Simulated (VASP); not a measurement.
Crystal: SnTe.

```
Sn Te
1.0
     0.00000    3.58398    3.58398
     3.58398    0.00000    3.58398
     3.58398    3.58398    0.00000
Sn Te
1 1
Direct
  0.00000 0.00000 0.00000
  0.25000 0.25000 0.25000
```

Base run:

```yaml
Program: VASP 6.6.1
Functional: r2SCAN
Potentials_or_basis: VASP PAW PBE potentials, release 64 (Sn_d, Te)
Cutoff: 550 eV
k_mesh: 4 × 4 × 4
Occupations: methfessel-paxton, width 0.2 eV
Spin: no spin polarisation
```

Its results: band gap on the k mesh 0.10 eV (least direct gap 0.87 eV); pressure -0.3 GPa.

After a change of settings the same cell gave: band gap on the k mesh 0.15 eV (least direct gap 0.92 eV); pressure -0.6 GPa. Which change was it?
A. k mesh from 4 × 4 × 4 to 3 × 3 × 3; occupations from methfessel-paxton, width 0.2 eV to fermi-dirac, width 0.02 eV
B. functional from r2SCAN to PBE-based screened hybrid with 50 % exact exchange; cutoff from 550 eV to 400 eV; occupations from methfessel-paxton, width 0.2 eV to fermi-dirac, width 0.02 eV
C. k mesh from 4 × 4 × 4 to 2 × 2 × 2; occupations from methfessel-paxton, width 0.2 eV to fermi-dirac, width 0.02 eV
D. occupations from methfessel-paxton, width 0.2 eV to fermi-dirac, width 0.5 eV

D.

Caveats: the structure was generated, so it needn't be the stable form of SnTe; semilocal functionals underestimate gaps, and a narrow one can read as zero; the PAW data sets were made with another functional, which shifts forces and pressure a little; spin-orbit coupling is left out, which moves the levels of the heavy elements; so wide a smearing shifts energies and pressures (at least some runs).

Timing: 8 timed runs behind this (inputs of 2 atoms) took 32 s to 20 min of wall time each (median 54 s), on one MPI rank of AMD EPYC 7R13 (Zen 3). Among them: r2SCAN single point (5 runs), 32 to 61 s each; r2SCAN+D4 single point, 54 s. Launch command: `mpirun -np 1 vasp_std > vasp.out`. This isn't a like-for-like benchmark. The hosts were shared, so the times are rough.
